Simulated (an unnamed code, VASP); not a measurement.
**Two plane-wave programs on Cl**

```
Cl
1.0
     1.96844    1.13648    3.21499
    -1.96844    1.13648    3.21499
     0.00000   -2.27295    3.21499
Cl
2
Direct
  0.25000 0.25000 0.25000
  0.75000 0.75000 0.75000
```

Alike in both runs: functional PBEsol; k mesh 18 × 18 × 18; occupations gaussian, width 0.1 eV; no spin polarisation.

The unnamed code relaxed the structure, and its values are those at the end. VASP's run is a single point on that final structure, the one shown.

|  | VASP | unnamed code |
| --- | --- | --- |
| version | VASP 6.6.1 | unnamed code |
| potentials or method | VASP PAW PBE potentials, release 64 (Cl) | scalar-relativistic, plane waves, PAW |
| plane-wave cutoff (eV) | 500 | 420 |
| valence electrons in the cell | 14 | 14 |

```tsv
	VASP	unnamed code	unnamed code less VASP
gap on the k mesh at the Fermi level (eV)	none	none	-
pressure (GPa)	-0.1	0.0	+0.06
```

VASP's potentials were made for PBE, not for PBEsol. A gap of «none» marks a metal or a gap that the smearing closes.
